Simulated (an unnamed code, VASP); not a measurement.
# BaTe in VASP and in the unnamed code

The input INCAR:

```
ALGO = Normal ; EDIFF = 1E-8
ENCUT = 520 ; GGA = PE
ISIF = 2 ; ISMEAR = -1
LASPH = True ; LCHARG = False
LEFG = True ; LREAL = False
LWAVE = False ; NBANDS = 15
NELM = 80 ; PREC = Accurate
SIGMA = 0.05
```

File KPOINTS:

```
k-points
0
Gamma
  8 8 8
```

File POSCAR:

```
BaTe
1.0
    0.0000000000      3.4100000000      3.4100000000
    3.4100000000      0.0000000000      3.4100000000
    3.4100000000      3.4100000000      0.0000000000
Ba Te
1 1
Direct
    0.0000000000      0.0000000000      0.0000000000
    0.5000000000      0.5000000000      0.5000000000
```

Input for the unnamed code:

```yaml
crystal:
  lattice:
    - [0.0, 3.41, 3.41]
    - [3.41, 0.0, 3.41]
    - [3.41, 3.41, 0.0]
  atoms:
    - { symbol: Ba, position: [0.0, 0.0, 0.0] }
    - { symbol: Te, position: [0.5, 0.5, 0.5] }
kpoints:
  mp_grid: { grid: [8, 8, 8] }
scf:
  occupations: { method: fermi_dirac, width: 0.05 }
hamiltonian:
  xc: pbe
  pseudopotentials: { kind: paw }
output:
  forces: true
  stress: true
  eigenvalues: true
  efg: { contact_densities: true }
```

Alike in both runs: task electric field gradients; functional PBE; k mesh 8 × 8 × 8; occupations fermi-dirac, width 0.05 eV; no spin polarisation.

```csv
,VASP,unnamed code
version,VASP 6.6.1,unnamed code
potentials or method,"VASP PAW PBE potentials, release 64 (Ba_sv, Te)","PAW with the unnamed code's default frozen-core files, scalar-relativistic"
plane-wave cutoff (eV),520,420
valence electrons in the cell,16,26
```

```tsv
	VASP	unnamed code	unnamed code less VASP
pressure (GPa)	4.2	3.8	-0.43
```

VASP's potentials hold 16 valence electrons a cell and the unnamed code's 26, so a difference there can come from the potentials and not from the codes.

Spin-orbit coupling is off throughout.
